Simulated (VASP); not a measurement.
# TaCu14 (a cell with a defect) in VASP: single point with LDA

Aim: the single point of TaCu14 (a cell with a defect) with LDA.

Everything below comes from runs of VASP 6.6.1. Logs are shortened: lines on timing, memory, paths and dates and some standing lists are left out, and cuts for length are marked.

### 1 The cell of the first run

The cell holds a defect, 15 atoms: a = 6.288 Å, b = 6.288 Å, c = 6.288 Å, α = 109.47°, β = 109.47°, γ = 109.47°.

### 2 Single point, LDA

INCAR reads:

```
SYSTEM = TaCu14
ALGO = Normal
EDIFF = 1E-6
ENCUT = 520
GGA = CA
GGA_COMPAT = .False.
ISIF = 2
ISMEAR = 1
LASPH = .True.
LCHARG = .True.
LELF = .True.
LREAL = .False.
LVHAR = .True.
LWAVE = .False.
NBANDS = 96
NELM = 120
PREC = Accurate
SIGMA = 0.1
```

KPOINTS reads:

```
k-points
0
Gamma
  4 4 4
  0 0 0
```

POSCAR reads:

```
TaCu14
1.0
   -3.6303500700      3.6303500700      3.6303500700
    3.6303500700     -3.6303500700      3.6303500700
    3.6303500700      3.6303500700     -3.6303500700
Ta Cu
1 14
Direct
    0.0225470600      0.0433009800      0.0226748300
   -0.0115116500      0.2518127900      0.7342046100
    0.0135204600      0.4927504600      0.4811532600
   -0.0049422200      0.7447926800      0.2453970100
    0.2481927400     -0.0085765600      0.7451353900
    0.2651249100      0.2518170700      0.5196554200
    0.2452801200      0.7448020600     -0.0048236200
    0.4901995500     -0.0213805000      0.4903220300
    0.5195329400      0.2518176600      0.2652428500
    0.4810331500      0.4927530500      0.0136404500
    0.5013258900      0.7448019900      0.7516621700
    0.7450170600     -0.0085699600      0.2483271700
    0.7340682300      0.2518021200     -0.0114022400
    0.7568668500      0.5119298600      0.7569746800
    0.7515322800      0.7448109700      0.5014395700
```

Potentials or basis: VASP PAW LDA potentials, release 64 (Ta_pv, Cu).

Command:

```
$ cat potpaw_LDA.64/Ta_pv/POTCAR potpaw_LDA.64/Cu/POTCAR > POTCAR
$ mpirun -np 1 vasp_std > vasp.out
```

OUTCAR:

```text
SYSTEM = TaCu14
   EDIFF = 1E-6
   ENCUT = 520
   GGA = CA
   ISIF = 2
   ISMEAR = 1
   LASPH = .True.
   LREAL = .False.
   NELM = 120
   PREC = Accurate

 ion  position               nearest neighbor table
   1  0.023  0.043  0.023-   6 2.56  13 2.56   2 2.56   9 2.56  12 2.60   5 2.60  11 2.69   4 2.69
                             7 2.69  15 2.69  14 2.73
   2  0.988  0.252  0.734-  12 2.50  14 2.53   6 2.53   7 2.53  10 2.54   3 2.54   1 2.56   8 2.56
                            15 2.61  13 2.61   5 2.67
   3  0.014  0.493  0.481-   4 2.51  11 2.51   6 2.54  13 2.54   9 2.54   2 2.54   5 2.56  12 2.58
                             7 2.64  15 2.64  14 2.74
   4  0.995  0.745  0.245-  14 2.51   3 2.51  13 2.53   8 2.54  12 2.55  15 2.57   5 2.57   7 2.57
                             6 2.61  10 2.64   1 2.69
   5  0.248  0.991  0.745-   6 2.50  13 2.50  15 2.55   7 2.55   8 2.55   3 2.56   4 2.57  11 2.57
                            10 2.58   1 2.60   2 2.67   9 2.67
   6  0.265  0.252  0.520-   5 2.50  14 2.53   2 2.53  11 2.53   3 2.54  10 2.54   1 2.56   8 2.56
                             4 2.61   9 2.61  12 2.67
   7  0.245  0.745  0.995-  14 2.51  10 2.51   2 2.53   8 2.54   5 2.55  11 2.57  12 2.57   4 2.57
                             9 2.61   3 2.64   1 2.69
   8  0.490  0.979  0.490-   4 2.54  15 2.54   7 2.54  11 2.54  12 2.55   5 2.55   6 2.56  13 2.56
                             9 2.56   2 2.56  14 2.74
   9  0.520  0.252  0.265-  12 2.50  14 2.53  13 2.53  15 2.53  10 2.54   3 2.54   1 2.56   8 2.56
                             7 2.61   6 2.61   5 2.67
  10  0.481  0.493  0.014-  15 2.51   7 2.51   9 2.54   2 2.54   6 2.54  13 2.54  12 2.56   5 2.58
                             4 2.64  11 2.64  14 2.74
  11  0.501  0.745  0.752-  14 2.51   3 2.51   6 2.53   8 2.54  12 2.55   7 2.57   5 2.57  15 2.57
                            13 2.61  10 2.64   1 2.69
  12  0.745  0.991  0.248-   9 2.50   2 2.50  11 2.55   4 2.55   8 2.55  10 2.56  15 2.57   7 2.57
                             3 2.58   1 2.60  13 2.67   6 2.67
  13  0.734  0.252  0.989-   5 2.50  14 2.53   9 2.53   4 2.53   3 2.54  10 2.54   1 2.56   8 2.56
                            11 2.61   2 2.61  12 2.67
  14  0.757  0.512  0.757-  11 2.51   7 2.51  15 2.51   4 2.51   9 2.53   2 2.53   6 2.53  13 2.53
                             1 2.73   3 2.74  10 2.74   8 2.74
  15  0.752  0.745  0.501-  14 2.51  10 2.51   9 2.53   8 2.54   5 2.55   4 2.57  12 2.57  11 2.57
                             2 2.61   3 2.64   1 2.69

  LATTYP: Found a body centered cubic cell.
 ALAT       =     7.2607001400

  Lattice vectors:

 A1 = (  -3.6303500700,   3.6303500700,   3.6303500700)
 A2 = (   3.6303500700,  -3.6303500700,   3.6303500700)
 A3 = (   3.6303500700,   3.6303500700,  -3.6303500700)

Analysis of symmetry for initial positions (statically):
[... 173 lines left out ...]
  Fermi-wavevector in a.u.,A,eV,Ry     =   1.558120  2.944420 33.031391  2.427739
  Thomas-Fermi vector in A             =   2.661671
   LORBIT       =      0    0 simple, 1 ext, 2 COOP (PROOUT), +10 PAW based schemes
   GGA     = CA    functional components
   LHFCALC =     F    Hartree Fock is set to
   AEXX    =    0.0000 exact exchange contribution
   IVDW    =     0    specifies the selected vdW correction
   LEPSILON=     F    determine dielectric tensor
   LRPA    =     F    only Hartree local field effects (RPA)
 non-spin polarized calculation
 Methfessel and Paxton  Order N= 1 SIGMA  =   0.10
  energy-cutoff  :      520.00
  volume of cell :      191.38
 maximum number of plane-waves:      5233
 NGX is ok and might be reduce to    48
   NGX = 23   NGY = 23   NGZ = 23

 number of electron     165.0000005 magnetization

 Free energy of the ion-electron system (eV)
  ---------------------------------------------------
  ext. energy  EPLUGINS =         0.00000000
  ---------------------------------------------------
  free energy    TOTEN  =       -75.86790295 eV

  energy without entropy =      -75.86352754  energy(sigma->0) =      -75.86644448

 E-fermi :   6.8299     XC(G=0): -12.7772

 val. band max:        6.7994065423   @ k =   0.0000   0.5000   0.0000
 cond. band min:       6.8364591959   @ k =   0.2500  -0.2500   0.5000
 fundamental gap:      0.0370526536
 Fermi energy:         6.8298902122

 k-point     1 :       0.0000    0.0000    0.0000
  band No.  band energies     occupation
      1     -28.0919      2.00000
      2     -28.0506      2.00000
      3     -28.0283      2.00000
      4      -2.3476      2.00000
      5       1.7027      2.00000
      6       1.8102      2.00000
[... 2317 lines left out ...]
     93      10.7592      0.00000
     94      10.9933      0.00000

 [... further k-points ...]

 [bands above 94 left out]

------------------------ aborting loop because EDIFF is reached ----------------------------------------

  FORCE on cell =-STRESS in cart. coord.  units (eV):
  Direction    XX          YY          ZZ          XY          YZ          ZX
  --------------------------------------------------------------------------------------
  -------------------------------------------------------------------------------------
  Total      -13.7503281    -10.8080156    -13.7501928     -0.0000555     -0.0001283     -1.8064667
  in kB     -115.1113468    -90.4796761   -115.1102145     -0.0004648     -0.0010738    -15.1228987
  external PRESSURE =    -106.9004125 kB  Pullay stress =       0.0000000 kB

 VOLUME and BASIS-vectors are now :
 -----------------------------------------------------------------------------
  energy-cutoff  :      520.00
  volume of cell :      191.38
      direct lattice vectors                 reciprocal lattice vectors
    -3.630350070  3.630350070  3.630350070     0.000000000  0.137727765  0.137727765
     3.630350070 -3.630350070  3.630350070     0.137727765  0.000000000  0.137727765
     3.630350070  3.630350070 -3.630350070     0.137727765  0.137727765  0.000000000

 POSITION                                       TOTAL-FORCE (eV/Angst)
 -----------------------------------------------------------------------------------
      0.15766      0.00697      0.15673        -0.106515      0.000135     -0.106436
     -0.00897      5.33981      1.83731        -0.070027     -0.040178      0.007141
      3.48653      0.00698      0.09119         0.052486      0.000153     -0.076255
     -0.01767      1.79943      5.42539         0.064412     -0.071094      0.003422
      5.40329      0.00691      1.79514        -0.003290      0.000002      0.014133
      1.83822      1.93484     -0.00985         0.007036      0.040134     -0.070004
      5.42628      1.79940     -0.01849         0.003460     -0.070845      0.064332
      3.55318      0.00691      3.55229         0.078750      0.000592      0.078629
     -0.00898      1.93482      1.83735        -0.070021      0.039980      0.007054
      0.09207      0.00697      3.48567        -0.076221      0.000221      0.052521
      3.61270      1.84489      1.79508         0.065000      0.070432      0.003834
      1.79608      0.00695      5.40240         0.013926     -0.000027     -0.003129
      1.83816      5.33975     -0.00990         0.007201     -0.040026     -0.069855
      1.85888      3.63729      1.85809         0.030064     -0.000233      0.029808
      1.79600      1.84480      3.61185         0.003739      0.070753      0.064804
 -----------------------------------------------------------------------------------
    total drift:                                0.001743      0.000251      0.001816

  FREE ENERGIE OF THE ION-ELECTRON SYSTEM (eV)
  ---------------------------------------------------
  free  energy   TOTEN  =       -75.8679029501 eV

  energy  without entropy=      -75.8635275406  energy(sigma->0) =      -75.86644448
```

OSZICAR:

```text
N       E                     dE             d eps       ncg     rms          rms(c)
DAV:   1     0.177449052349E+04    0.17745E+04   -0.67846E+04  6912   0.297E+03
DAV:   2     0.233631701662E+03   -0.15409E+04   -0.15038E+04  6912   0.633E+02
DAV:   3    -0.680342712411E+02   -0.30167E+03   -0.28493E+03  6976   0.298E+02
[... 12 lines left out ...]
DAV:  16    -0.758679209913E+02   -0.48245E-05   -0.12902E-04  8280   0.192E-01    0.320E-02
DAV:  17    -0.758679022970E+02    0.18694E-04   -0.73992E-05  7448   0.126E-01    0.108E-02
DAV:  18    -0.758679062506E+02   -0.39536E-05   -0.30474E-05  8384   0.490E-02    0.149E-02
DAV:  19    -0.758679027606E+02    0.34901E-05   -0.11535E-05  7384   0.481E-02    0.525E-03
DAV:  20    -0.758679029501E+02   -0.18953E-06   -0.78417E-06  6688   0.378E-02
   1 F= -.75867903E+02 E0= -.75866444E+02  d E =-.437541E-02
```

Wall time 34 min (1 thread of Intel Xeon 8259CL, shared host); peak memory 0.57 GiB.

What came out:

* Free energy: -75.8679 eV
* Pressure: -10.7 GPa
* Largest force: 0.151 eV/Å
* Band gap on the k mesh: zero (an odd number of electrons rules out a gap without spin polarisation)

Forces in eV/Å, atoms in the order of the input:
```
Ta  -0.107  0.000 -0.106
Cu  -0.070 -0.040  0.007
Cu   0.052  0.000 -0.076
Cu   0.064 -0.071  0.003
Cu  -0.003  0.000  0.014
Cu   0.007  0.040 -0.070
Cu   0.003 -0.071  0.064
Cu   0.079  0.001  0.079
Cu  -0.070  0.040  0.007
Cu  -0.076  0.000  0.053
Cu   0.065  0.070  0.004
Cu   0.014  0.000 -0.003
Cu   0.007 -0.040 -0.070
Cu   0.030  0.000  0.030
Cu   0.004  0.071  0.065
```

Stress tensor (GPa, compression positive):
```
-11.51   0.00  -1.51
  0.00  -9.05   0.00
 -1.51   0.00 -11.51
```

Caveat: spin-orbit coupling is left out, which moves the levels of the heavy elements.
